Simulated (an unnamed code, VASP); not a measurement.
**Two plane-wave programs on Pt**

The input INCAR:

```
ALGO     = Fast           # electronic algorithm
EDIFF    = 1E-7           # SCF threshold, eV
ENCUT    = 520            # plane-wave cutoff, eV
GGA      = PS             # functional
ISIF     = 2              # what is computed and relaxed
ISMEAR   = 0              # smearing method
LASPH    = True           # aspherical terms in the spheres
LCHARG   = False          # write CHGCAR
LREAL    = False          # projectors in reciprocal space
LWAVE    = False          # write WAVECAR
NBANDS   = 17             # bands
NELM     = 60             # most SCF steps
PREC     = Accurate       # precision mode
SIGMA    = 0.15           # smearing width, eV
```

Contents of KPOINTS:

```
k-points
0
Gamma
  18 18 10
```

File POSCAR:

```
Pt
1.0
    2.7888000000      0.0000000000      0.0000000000
   -1.3944000000      2.4151716461      0.0000000000
    0.0000000000      0.0000000000      4.6285000000
Pt
2
Direct
    0.6666666667      0.3333333333      0.7500000000
    0.3333333333      0.6666666667      0.2500000000
```

Input for the unnamed code:

```yaml
crystal:
  lattice:
    - [2.7888, 0.0, 0.0]
    - [-1.3944, 2.4151716461, 0.0]
    - [0.0, 0.0, 4.6285]
  atoms:
    - { symbol: Pt, position: [0.6666666667, 0.3333333333, 0.75] }
    - { symbol: Pt, position: [0.3333333333, 0.6666666667, 0.25] }
basis:
  ecutwfc: 420
kpoints:
  mp_grid: { grid: [18, 18, 10] }
hamiltonian:
  xc: pbesol
scf:
  occupations: { method: gaussian, width: 0.15 }
output:
  forces: true
  stress: true
  eigenvalues: true
```

Alike in both runs: task single point; functional PBEsol; k mesh 18 × 18 × 10; occupations gaussian, width 0.15 eV; no spin polarisation.

|  | VASP | unnamed code |
| --- | --- | --- |
| version | VASP 6.6.1 | unnamed code |
| potentials or method | VASP PAW PBE potentials, release 64 (Pt) | scalar-relativistic, plane waves, PAW |
| plane-wave cutoff (eV) | 520 | 420 |
| valence electrons in the cell | 20 | 36 |

```tsv
	VASP	unnamed code	unnamed code less VASP
gap on the k mesh at the Fermi level (eV)	none	none	-
pressure (GPa)	-8.3	-7.9	+0.39
traceless stress, the component that is largest in VASP (GPa)	4.25	4.35	+0.104
```

VASP's potentials were made for PBE, not for PBEsol. A gap of «none» marks a metal or a gap that the smearing closes. VASP's potentials hold 20 valence electrons a cell and the unnamed code's 36, so a difference there can come from the potentials and not from the codes.

Neither program's run includes spin-orbit coupling.

Cost of the runs:

|  | unnamed code | VASP |
| --- | --- | --- |
| wall time | 11 s | not given |
| run on | 1 thread | 1 core |
| processor | Arm Neoverse N1 | Intel Xeon 6975P-C (Granite Rapids) |
| launch command | `dft run input.yaml --threads 1 --pin off --max-ram 2048MiB --backend cpu --events-out ev --progress --plain --runs-dir out` | `mpirun -np 1 vasp_std > vasp.out` |

Each time is that of a single run on a shared host, so it is rough. A time includes anything else that the run computed. The unnamed code was a development build. These times show the scale of the cost.
